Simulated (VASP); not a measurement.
Write the native input for VASP 6.6.1 that does the following.

| Quantity | Value |
| --- | --- |
| Task | relaxation of cell and atoms |
| Functional | PBE |
| Potentials or basis | VASP PAW PBE potentials, release 64 (Ga_d, S) |
| Cutoff | 500 eV |
| k mesh | 6 × 6 × 6 |
| Occupations | gaussian, width 0.1 eV |
| Spin | no spin polarisation |
| Dipole correction | no |
| Further INCAR settings | ALGO = Normal; EDIFF = 1e-07; IBRION = 2; EDIFFG = -0.04; NSW = 90; ISIF = 3 |

The structure of GaS3 lies in POSCAR:

```
GaS3
1.0
    0.0000000000      3.2126153568      3.2126153568
    3.2126153568      0.0000000000      3.2126153568
    3.2126153568      3.2126153568      0.0000000000
Ga S
1 3
Direct
    0.0000000000      0.0000000000      0.0000000000
    0.5000000000      0.5000000000      0.5000000000
    0.7500000000      0.7500000000      0.7500000000
    0.2500000000      0.2500000000      0.2500000000
```

The cell was generated, and may not be a known phase.

One way to write it, as run:

INCAR

```
SYSTEM = GaS3
  ALGO = Normal
  EDIFF = 1E-7
  EDIFFG = -0.04
  ENCUT = 500
  GGA = PE
  GGA_COMPAT = .FALSE.
  IBRION = 2
  ISIF = 3
  ISMEAR = 0
  LASPH = .TRUE.
  LCHARG = .FALSE.
  LREAL = .FALSE.
  LWAVE = .FALSE.
  NELM = 120
  NELMIN = 4
  NSW = 90
  PREC = Accurate
  SIGMA = 0.1
```

KPOINTS

```
k-points
0
G
  6 6 6
  0 0 0
```

Potentials or basis: VASP PAW PBE potentials, release 64 (Ga_d, S).

Run with:

```sh
$ cat potpaw_PBE.64/Ga_d/POTCAR potpaw_PBE.64/S/POTCAR > POTCAR
$ mpirun -np 1 vasp_std > vasp.out
```

Results of the run:

- Relaxed volume: 16.46 Å³/atom
- Relaxed cell: a = 4.533 Å, b = 4.533 Å, c = 4.533 Å, α = 60.00°, β = 60.00°, γ = 60.00°
- Space group after relaxing (to 0.1 Å): Fm-3m (No. 225)
- Energy gained by relaxing: 0.2 meV/atom
- Ionic steps: 2
- Pressure after relaxing: 0.0 GPa
- Band gap on the k mesh: zero (an odd number of electrons rules out a gap without spin polarisation)

Caveat: an odd number of electrons without spin polarisation forces a metal; a magnetic or distorted state may lie lower.

Wall time 41 s on 1 thread of Intel Xeon 8481C, on a shared host, peak memory 0.21 GiB.
